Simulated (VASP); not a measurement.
# RbZnCl3 (Pm-3m) in VASP: further runs

Aim: see how the results for RbZnCl3 move with the level of theory and the settings. Levels: PBE, r2SCAN. Tasks: single point.

Everything below comes from runs of VASP 6.6.1. Logs are shortened: lines on timing, memory, paths and dates and some standing lists are left out, and cuts for length are marked.

### 1 The cell of the first run

The structure is cubic, space group Pm-3m (No. 221). The conventional cell has a = 4.938 Å, b = 4.938 Å, c = 4.938 Å, α = 90.00°, β = 90.00°, γ = 90.00°. Within 4.6 Å of Rb (site symmetry m-3m) lie 12 Cl at 3.49 Å and 8 Zn at 4.28 Å. Zn (site symmetry m-3m) has 6 Cl at 2.47 Å within 3.3 Å. Within 3.3 Å of Cl (site symmetry 4/mmm) lie 2 Zn at 2.47 Å.

### 2 Single point, PBE

Input file INCAR:

```
SYSTEM = RbZnCl3
PREC = Accurate
ENCUT = 520
EDIFF = 1E-7
ISMEAR = 0
SIGMA = 0.01
LREAL = .False.
LASPH = .True.
NELM = 100
ALGO = Normal
ISIF = 2
LWAVE = .False.
LCHARG = .True.
GGA = PE
LELF = .True.
LVHAR = .True.
NBANDS = 29
```

Input file KPOINTS:

```
regular mesh
0
Gamma
  6 6 6
  0 0 0
```

Input file POSCAR:

```
RbZnCl3
1.0
    4.9380677922      0.0000000000      0.0000000000
    0.0000000000      4.9380677922      0.0000000000
    0.0000000000      0.0000000000      4.9380677922
Rb Zn Cl
1 1 3
Direct
    0.0000000000      0.0000000000      0.0000000000
    0.5000000000      0.5000000000      0.5000000000
    0.5000000000      0.5000000000      0.0000000000
    0.5000000000      0.0000000000      0.5000000000
    0.0000000000      0.5000000000      0.5000000000
```

Potentials or basis: VASP PAW PBE potentials, release 64 (Rb_sv, Zn, Cl).

The run is started by

```bash
$ cat potpaw_PBE.64/Rb_sv/POTCAR potpaw_PBE.64/Zn/POTCAR potpaw_PBE.64/Cl/POTCAR > POTCAR
$ mpirun -np 1 vasp_std > vasp.out
```

OUTCAR:

```text
SYSTEM = RbZnCl3
   PREC = Accurate
   ENCUT = 520
   EDIFF = 1E-7
   ISMEAR = 0
   LREAL = .False.
   LASPH = .True.
   NELM = 100
   ISIF = 2
   GGA = PE

 ion  position               nearest neighbor table
   1  0.000  0.000  0.000-   3 3.49   4 3.49   5 3.49   4 3.49   5 3.49   3 3.49   5 3.49   5 3.49
                             3 3.49   4 3.49   4 3.49   3 3.49   2 4.28   2 4.28   2 4.28   2 4.28
   2  0.500  0.500  0.500-   3 2.47   4 2.47   5 2.47   3 2.47   4 2.47   5 2.47   1 4.28   1 4.28
                             1 4.28   1 4.28   1 4.28   1 4.28   1 4.28   1 4.28
   3  0.500  0.500  0.000-   2 2.47   2 2.47   1 3.49   1 3.49   1 3.49   1 3.49
   4  0.500  0.000  0.500-   2 2.47   2 2.47   1 3.49   1 3.49   1 3.49   1 3.49
   5  0.000  0.500  0.500-   2 2.47   2 2.47   1 3.49   1 3.49   1 3.49   1 3.49

  LATTYP: Found a simple cubic cell.
 ALAT       =     4.9380677922

  Lattice vectors:

 A1 = (   4.9380677922,   0.0000000000,   0.0000000000)
 A2 = (   0.0000000000,   4.9380677922,   0.0000000000)
 A3 = (   0.0000000000,   0.0000000000,   4.9380677922)

Analysis of symmetry for initial positions (statically):
=====================================================================
 Subroutine PRICEL returns:
 Original cell was already a primitive cell.

 Routine SETGRP: Setting up the symmetry group for a
 simple cubic supercell.

 Subroutine GETGRP returns: Found 48 space group operations
 (whereof 48 operations were pure point group operations)
 out of a pool of 48 trial point group operations.

The static configuration has the point symmetry O_h .

Analysis of symmetry for dynamics (positions and initial velocities):
=====================================================================
 Subroutine PRICEL returns:
 Original cell was already a primitive cell.

 Routine SETGRP: Setting up the symmetry group for a
 simple cubic supercell.

 Subroutine GETGRP returns: Found 48 space group operations
 (whereof 48 operations were pure point group operations)
 out of a pool of 48 trial point group operations.

The dynamic configuration has the point symmetry O_h .

 Subroutine INISYM returns: Found 48 space group operations
 (whereof 48 operations are pure point group operations),
 and found     1 'primitive' translations

----------------------------------------------------------------------------------------

                                     Primitive cell

  volume of cell :     120.4124

  direct lattice vectors                    reciprocal lattice vectors
     4.938067792  0.000000000  0.000000000     0.202508358  0.000000000  0.000000000
     0.000000000  4.938067792  0.000000000     0.000000000  0.202508358  0.000000000
     0.000000000  0.000000000  4.938067792     0.000000000  0.000000000  0.202508358

  length of vectors
     4.938067792  4.938067792  4.938067792     0.202508358  0.202508358  0.202508358

  position of ions in fractional coordinates (direct lattice)
     0.000000000  0.000000000  0.000000000
     0.500000000  0.500000000  0.500000000
     0.500000000  0.500000000  0.000000000
     0.500000000  0.000000000  0.500000000
     0.000000000  0.500000000  0.500000000

  ion indices of the primitive-cell ions
   primitive index   ion index
                 1           1
                 2           2
                 3           3
                 4           4
                 5           5

----------------------------------------------------------------------------------------

 KPOINTS: regular mesh

Automatic generation of k-mesh.
 Grid dimensions read from file:
 generate k-points for:    6    6    6

 Generating k-lattice:

  Cartesian coordinates                     Fractional coordinates (reciprocal lattice)
     0.033751393  0.000000000  0.000000000     0.166666667  0.000000000  0.000000000
     0.000000000  0.033751393  0.000000000     0.000000000  0.166666667  0.000000000
     0.000000000  0.000000000  0.033751393     0.000000000  0.000000000  0.166666667

  Length of vectors
     0.033751393  0.033751393  0.033751393

  Shift w.r.t. Gamma in fractional coordinates (k-lattice)
     0.000000000  0.000000000  0.000000000

 Subroutine IBZKPT returns following result:
 ===========================================

 Found     20 irreducible k-points:

 Following reciprocal coordinates:
            Coordinates               Weight
  0.000000  0.000000  0.000000      1.000000
  0.166667  0.000000  0.000000      6.000000
  0.333333  0.000000  0.000000      6.000000
  0.500000  0.000000  0.000000      3.000000
  0.166667  0.166667  0.000000     12.000000
  0.333333  0.166667  0.000000     24.000000
[... 12 lines left out ...]
  0.500000  0.500000  0.333333      6.000000
  0.500000  0.500000  0.500000      1.000000
   k-points           NKPTS =     20   k-points in BZ     NKDIM =     20   number of bands    NBANDS=     29
   number of dos      NEDOS =    301   number of ions     NIONS =      5
   total plane-waves  NPLWV =  64000
   dimension x,y,z NGX =    40 NGY =   40 NGZ =   40
   dimension x,y,z NGXF=    80 NGYF=   80 NGZF=   80
   ions per type =               1   1   3
   NGX,Y,Z   is equivalent  to a cutoff of  13.47, 13.47, 13.47 a.u.
   NGXF,Y,Z  is equivalent  to a cutoff of  26.93, 26.93, 26.93 a.u.
 SYSTEM =  RbZnCl3
   PREC   = accura    normal or accurate (medium, high low for compatibility)
   ISTART =      0    job   : 0-new  1-cont  2-samecut
   ICHARG =      2    charge: 1-file 2-atom 10-const
   ISPIN  =      1    spin polarized calculation?
   LNONCOLLINEAR =      F non collinear calculations
   LSORBIT =      F    spin-orbit coupling
   LASPH  =      T    aspherical Exc in radial PAW
   ENCUT  =  520.0 eV  38.22 Ry    6.18 a.u.   9.18  9.18  9.18*2*pi/ulx,y,z
   NELM   =    100;   NELMIN=  2; NELMDL= -5     # of ELM steps
   EDIFF  = 0.1E-06   stopping-criterion for ELM
   LREAL  =      F    real-space projection
   EDIFFG = 0.1E-05   stopping-criterion for IOM
   NSW    =      0    number of steps for IOM
   IBRION =     -1    ionic relax: 0-MD 1-quasi-New 2-CG
   NFREE  =      0    steps in history (QN), initial steepest desc. (CG)
   ISIF   =      2    stress and relaxation
   ISYM   =      2    0-nonsym 1-usesym 2-fastsym
   POTIM  = 0.5000    time-step for ionic-motion
   TEBEG  =    0.0;   TEEND  =   0.0 temperature during run
   PSTRESS=    0.0 pullay stress
   NELECT =      42.0000    total number of electrons
   NUPDOWN=      -1.0000    fix difference up-down
   EMIN   =  10.00;   EMAX   =-10.00  energy-range for DOS
   EFERMI =   0.00;   METHOD = LEGACY
   ISMEAR =     0;   SIGMA  =   0.01  broadening in eV -4-tet -1-fermi 0-gaus
   EFERMI_NEDOS =   21; number of points for ismear=-14 and -15
   IALGO  =     38    algorithm
   IMIX   =      4    mixing-type and parameters
     AMIX     =   0.40;   BMIX     =  1.00
     AMIX_MAG =   1.60;   BMIX_MAG =  1.00
  volume/ion in A,a.u.               =      24.08       162.52
  Fermi-wavevector in a.u.,A,eV,Ry     =   1.152394  2.177708 18.068690  1.328011
  Thomas-Fermi vector in A             =   2.289045
   LORBIT       =      0    0 simple, 1 ext, 2 COOP (PROOUT), +10 PAW based schemes
   GGA     = PE    functional components
   LHFCALC =     F    Hartree Fock is set to
   AEXX    =    0.0000 exact exchange contribution
   IVDW    =     0    specifies the selected vdW correction
   LEPSILON=     F    determine dielectric tensor
   LRPA    =     F    only Hartree local field effects (RPA)
 non-spin polarized calculation
 Gauss-broadening in eV      SIGMA  =   0.01
  energy-cutoff  :      520.00
  volume of cell :      120.41
 maximum number of plane-waves:      3268
 NGX is ok and might be reduce to    40

 number of electron      41.9999992 magnetization

 Free energy of the ion-electron system (eV)
  ---------------------------------------------------
  ext. energy  EPLUGINS =         0.00000000
  ---------------------------------------------------
  free energy    TOTEN  =       -14.60969479 eV

  energy without entropy =      -14.60969479  energy(sigma->0) =      -14.60969479

 E-fermi :   0.2329     XC(G=0):  -8.8724

 val. band max:        0.1232577369   @ k =   0.5000   0.5000   0.5000
 cond. band min:       1.6655878750   @ k =   0.0000   0.0000   0.0000
 fundamental gap:      1.5423301381
 Fermi energy:         0.2328850684

 k-point     1 :       0.0000    0.0000    0.0000
  band No.  band energies     occupation
      1     -23.9974      2.00000
      2     -13.7729      2.00000
      3     -12.8181      2.00000
      4     -12.8181      2.00000
      5      -8.1333      2.00000
      6      -8.1333      2.00000
[... 21 lines left out ...]
     28       8.0554      0.00000
     29      11.7977      0.00000

 k-point     2 :       0.1667    0.0000    0.0000
  band No.  band energies     occupation
      1     -23.9967      2.00000
      2     -13.7243      2.00000
      3     -12.8687      2.00000
      4     -12.8156      2.00000
      5      -8.1267      2.00000
      6      -8.1267      2.00000
[... 21 lines left out ...]
     28       8.3825      0.00000
     29      11.3069      0.00000

 k-point     3 :       0.3333    0.0000    0.0000
  band No.  band energies     occupation
      1     -23.9952      2.00000
      2     -13.6045      2.00000
      3     -12.9917      2.00000
      4     -12.8107      2.00000
      5      -8.1135      2.00000
      6      -8.1135      2.00000
[... 21 lines left out ...]
     28       9.2618      0.00000
     29       9.8618      0.00000

 k-point     4 :       0.5000    0.0000    0.0000
  band No.  band energies     occupation
      1     -23.9944      2.00000
      2     -13.5216      2.00000
      3     -13.0760      2.00000
      4     -12.8082      2.00000
      5      -8.1068      2.00000
      6      -8.1068      2.00000
[... 469 lines left out ...]
     28       9.8399      0.00000
     29       9.9432      0.00000

 k-point    19 :       0.5000    0.5000    0.3333
  band No.  band energies     occupation
      1     -23.9902      2.00000
      2     -13.0838      2.00000
      3     -13.0625      2.00000
      4     -13.0625      2.00000
      5      -8.1920      2.00000
      6      -8.1920      2.00000
[... 21 lines left out ...]
     28       9.4384      0.00000
     29      10.0557      0.00000

 k-point    20 :       0.5000    0.5000    0.5000
  band No.  band energies     occupation
      1     -23.9896      2.00000
      2     -13.0549      2.00000
      3     -13.0549      2.00000
      4     -13.0549      2.00000
      5      -8.2151      2.00000
      6      -8.2151      2.00000
[... 21 lines left out ...]
     28       9.3570      0.00000
     29       9.3570      0.00000

------------------------ aborting loop because EDIFF is reached ----------------------------------------

  FORCE on cell =-STRESS in cart. coord.  units (eV):
  Direction    XX          YY          ZZ          XY          YZ          ZX
  --------------------------------------------------------------------------------------
  -------------------------------------------------------------------------------------
  Total        1.2517666      1.2517666      1.2517666      0.0000000     -0.0000000      0.0000000
  in kB       16.6556958     16.6556958     16.6556958      0.0000000     -0.0000000      0.0000000
  external PRESSURE =      16.6556958 kB  Pullay stress =       0.0000000 kB

 VOLUME and BASIS-vectors are now :
 -----------------------------------------------------------------------------
  energy-cutoff  :      520.00
  volume of cell :      120.41
      direct lattice vectors                 reciprocal lattice vectors
     4.938067792  0.000000000  0.000000000     0.202508358  0.000000000  0.000000000
     0.000000000  4.938067792  0.000000000     0.000000000  0.202508358  0.000000000
     0.000000000  0.000000000  4.938067792     0.000000000  0.000000000  0.202508358

 POSITION                                       TOTAL-FORCE (eV/Angst)
 -----------------------------------------------------------------------------------
      0.00000      0.00000      0.00000         0.000000      0.000000      0.000000
      2.46903      2.46903      2.46903         0.000000      0.000000      0.000000
      2.46903      2.46903      0.00000         0.000000      0.000000      0.000000
      2.46903      0.00000      2.46903         0.000000      0.000000      0.000000
      0.00000      2.46903      2.46903         0.000000      0.000000      0.000000
 -----------------------------------------------------------------------------------
    total drift:                                0.000000      0.000000     -0.000000

  FREE ENERGIE OF THE ION-ELECTRON SYSTEM (eV)
  ---------------------------------------------------
  free  energy   TOTEN  =       -14.6096947879 eV

  energy  without entropy=      -14.6096947879  energy(sigma->0) =      -14.60969479
```

Wall time 1.7 min (1 thread of AMD EPYC 7R43 (Zen 3), shared host); peak memory 0.24 GiB.

Results:

```
Free energy            : -14.6097 eV
Pressure               : 1.7 GPa
Band gap on the k mesh : 1.54 eV (least direct gap 1.97 eV)
```

A k mesh can miss the band edges.

### 3 Single point, r2SCAN

POSCAR is that of step 2.

Input file INCAR.step1:

```
PREC = Accurate ; ENCUT = 520
ISMEAR = 0 ; SIGMA = 0.01
LREAL = False ; LASPH = True
NELM = 60 ; NBANDS = 29
GGA = PE ; ALGO = Normal
EDIFF = 1E-4 ; LWAVE = True
LCHARG = False
```

Input file INCAR.step2:

```
PREC = Accurate ; ENCUT = 520
EDIFF = 1E-7 ; ISMEAR = 0
SIGMA = 0.01 ; LREAL = False
LASPH = True ; NELM = 60
ALGO = Normal ; ISIF = 2
LWAVE = False ; LCHARG = False
METAGGA = R2SCAN ; LMIXTAU = True
NBANDS = 29 ; ISTART = 1
```

Input file KPOINTS:

```
Automatic mesh
0
Gamma
  6 6 6
```

Potentials or basis: VASP PAW PBE potentials, release 64 (Rb_sv, Zn, Cl).

The run is started by

```bash
$ cat potpaw_PBE.64/Rb_sv/POTCAR potpaw_PBE.64/Zn/POTCAR potpaw_PBE.64/Cl/POTCAR > POTCAR
$ cp INCAR.step1 INCAR
$ mpirun -np 1 vasp_std > vasp.out
$ cp INCAR.step2 INCAR
$ mpirun -np 1 vasp_std > vasp.out
```

Run time: 7.2 min. Hardware: 1 thread of AMD EPYC 7R43 (Zen 3), shared host; peak memory 0.25 GiB.

Results (log left out):

| Property | Result |
| --- | --- |
| Free energy | -49.4446 eV |
| Pressure | 0.1 GPa |
| Band gap on the k mesh | 2.19 eV (least direct gap 2.63 eV) |

Levels at points of the mesh, in eV from the valence-band top:
```csv
k point,band 18,band 19,band 20,band 21,band 22,band 23,band 24,band 25
"(0.00, 0.00, 0.00)",-0.81,-0.44,-0.44,-0.44,2.19,6.65,7.46,7.46
"(0.50, 0.00, 0.00)",-0.99,-0.99,-0.67,-0.67,5.05,8.39,8.95,9.09
"(0.50, 0.50, 0.00)",-1.12,-1.12,-0.08,-0.02,7.05,8.22,8.22,9.85
"(0.50, 0.50, 0.50)",-0.07,0.00,0.00,0.00,7.06,7.06,7.06,8.03
```

Caveat: the PAW data sets were made with another functional, which shifts forces and pressure a little. A k mesh can miss the band edges.
